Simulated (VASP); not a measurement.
Input of a VASP 6.6.1 run:

Contents of INCAR:

```
SYSTEM = Si2Ge
ALGO     = Normal         ! electronic algorithm
EDIFF    = 1E-6           ! SCF threshold, eV
ENCUT    = 500            ! plane-wave cutoff, eV
GGA      = PE             ! functional
GGA_COMPAT= .False.      
ISIF     = 2              ! what is computed and relaxed
ISMEAR   = 0              ! smearing method
LASPH    = .True.         ! aspherical terms in the spheres
LCHARG   = .False.        ! write CHGCAR
LREAL    = .False.        ! projectors in reciprocal space
LWAVE    = .False.        ! write WAVECAR
NBANDS   = 31             ! bands
NELM     = 120            ! most SCF steps
PREC     = Accurate       ! precision mode
SIGMA    = 0.01           ! smearing width, eV
```

File KPOINTS:

```
k-points
0
Gamma
  6 6 2
  0 0 0
```

The input POSCAR:

```
Si2Ge
1.0
    3.8989922119      0.0000000000      0.0000000000
   -1.9494961060      3.3766263047      0.0000000000
    0.0000000000      0.0000000000      9.5421657133
Si Ge
4 2
Direct
    0.6666666667      0.3333333333      0.5401940452
    0.3333333333      0.6666666667      0.2131019908
    0.3333333333      0.6666666667      0.4598059548
    0.6666666667      0.3333333333      0.7868980092
    0.0000000000      0.0000000000      0.8713401323
    0.0000000000      0.0000000000      0.1286598677
```

Potentials or basis: VASP PAW PBE potentials, release 64 (Si, Ge_d).

Launch:

```bash
$ cat potpaw_PBE.64/Si/POTCAR potpaw_PBE.64/Ge_d/POTCAR > POTCAR
$ mpirun -np 1 vasp_std > vasp.out
```

Predict the band gap on the k mesh.

0.70 eV (least direct gap 1.25 eV).

Estimate the largest force.

0.081 eV/Å.

Stress tensor (GPa, compression positive):
```
2.00 0.00 0.00
0.00 2.00 0.00
0.00 0.00 1.59
```

A k mesh can miss the band edges.

Timing: the PBE single point behind this (6 atoms in its input) took 42 s (wall time) on one MPI rank of Intel Xeon 8481C. The host was shared, so the time is rough.
